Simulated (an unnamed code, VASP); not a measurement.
In5Sb3As2: VASP beside the unnamed code

INCAR

```
PREC = Accurate
ENCUT = 520
EDIFF = 1E-6
ISMEAR = 0
SIGMA = 0.1
LREAL = F
LASPH = T
NELM = 60
ALGO = Normal
ISIF = 2
LWAVE = F
LCHARG = F
GGA = PE
NBANDS = 56
```

File KPOINTS:

```
Automatic mesh
0
Gamma
  4 4 4
```

File POSCAR:

```
In5Sb3As2
1.0
    6.7157672200      0.0000000000      0.0000000000
    0.0000000000      5.7216281600      0.0000000000
   -0.2717639500      0.0000000000      6.9112465500
In Sb As
5 3 2
Direct
    0.0000000000      0.0000000000      0.0000000000
    0.4000000000      0.0000000000      0.2000000000
    0.8000000000      0.0000000000      0.4000000000
    0.2000000000      0.0000000000      0.6000000000
    0.6000000000      0.0000000000      0.8000000000
    0.2500000000      0.5000000000      0.5000000000
    0.6500000000      0.5000000000      0.7000000000
    0.4500000000      0.5000000000      0.1000000000
    0.8500000000      0.5000000000      0.3000000000
    0.0500000000      0.5000000000      0.9000000000
```

Input for the unnamed code:

```yaml
crystal:
  lattice:
    - [6.71576722, 0.0, 0.0]
    - [0.0, 5.72162816, 0.0]
    - [-0.27176395, 0.0, 6.91124655]
  atoms:
    - { symbol: In, position: [0.0, 0.0, 0.0] }
    - { symbol: In, position: [0.4, 0.0, 0.2] }
    - { symbol: In, position: [0.8, 0.0, 0.4] }
    - { symbol: In, position: [0.2, 0.0, 0.6] }
    - { symbol: In, position: [0.6, 0.0, 0.8] }
    - { symbol: Sb, position: [0.25, 0.5, 0.5] }
    - { symbol: Sb, position: [0.65, 0.5, 0.7] }
    - { symbol: Sb, position: [0.45, 0.5, 0.1] }
    - { symbol: As, position: [0.85, 0.5, 0.3] }
    - { symbol: As, position: [0.05, 0.5, 0.9] }
basis:
  ecutwfc: 420
kpoints:
  mp_grid: { grid: [4, 4, 4] }
hamiltonian:
  xc: pbe
scf:
  occupations: { method: gaussian, width: 0.1 }
  lower_state_search: "off"
output:
  forces: true
  stress: true
  eigenvalues: true
```

Alike in both runs: task single point; functional PBE; k mesh 4 × 4 × 4; occupations gaussian, width 0.1 eV; no spin polarisation.

```csv
,VASP,unnamed code
version,VASP 6.6.1,unnamed code
potentials or method,"VASP PAW PBE potentials, release 64 (In_d, Sb, As)","scalar-relativistic, plane waves, PAW"
plane-wave cutoff (eV),520,420
valence electrons in the cell,90,140
```

```csv
,VASP,unnamed code,unnamed code less VASP
gap on the k mesh at the Fermi level (eV),none,none,-
pressure (GPa),1.2,1.2,+0.02
"traceless stress, the component that is largest in VASP (GPa)",-0.54,-0.53,+0.001
rms of the force components (eV/Å),0.187,0.186,-0.0016
```

Atom by atom the forces differ by 0.002 eV/Å (rms over components). A gap of «none» marks a metal or a gap that the smearing closes. The functional is the same, so the differences come from potentials, cutoffs and numerics. VASP's potentials hold 90 valence electrons a cell and the unnamed code's 140, so a difference there can come from the potentials and not from the codes.

Spin-orbit coupling is off throughout.

Run times:

- unnamed code: 22 s of wall time on 4 threads of an Arm Neoverse V1, started by `dft run input.yaml --threads 4 --pin off --max-ram 8192MiB --backend cpu --events-out ev --progress --plain --runs-dir out`.

Each time is that of a single run on a shared host, so it is rough. A time includes anything else that the run computed. The unnamed code was a development build. These times show the scale of the cost.
